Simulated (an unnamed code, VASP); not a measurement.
## One calculation of Sb, two programs

```
CELL_PARAMETERS angstrom
4.29890 0.00000 0.44399
0.00000 4.32229 0.00000
-0.63145 0.00000 6.10744
ATOMIC_POSITIONS crystal
Sb 0.75000 0.75000 0.25001
Sb 0.24999 0.25000 0.24998
Sb 0.75001 0.75000 0.75002
Sb 0.25000 0.25000 0.74999
```

Alike in both runs: functional PBEsol; k mesh 12 × 12 × 8; occupations gaussian, width 0.1 eV; no spin polarisation.

The unnamed code relaxed the structure, and its values are those at the end. VASP's run is a single point on that final structure, the one shown.

|  | VASP | unnamed code |
| --- | --- | --- |
| version | VASP 6.6.1 | unnamed code |
| potentials or method | VASP PAW PBE potentials, release 64 (Sb) | scalar-relativistic, plane waves, PAW |
| plane-wave cutoff (eV) | 500 | 420 |
| valence electrons in the cell | 20 | 60 |

The unnamed code gave:

| Property | Result |
| --- | --- |
| gap on the k mesh at the Fermi level (eV) | none |
| pressure (GPa) | 0.0 |

Problem. What did VASP give for the same quantities?

Solution. gap on the k mesh at the Fermi level (eV): none; pressure (GPa): 0.1.

VASP's potentials were made for PBE, not for PBEsol. A gap of «none» marks a metal or a gap that the smearing closes. VASP's potentials hold 20 valence electrons a cell and the unnamed code's 60, so a difference there can come from the potentials and not from the codes.

Spin-orbit coupling is off throughout.
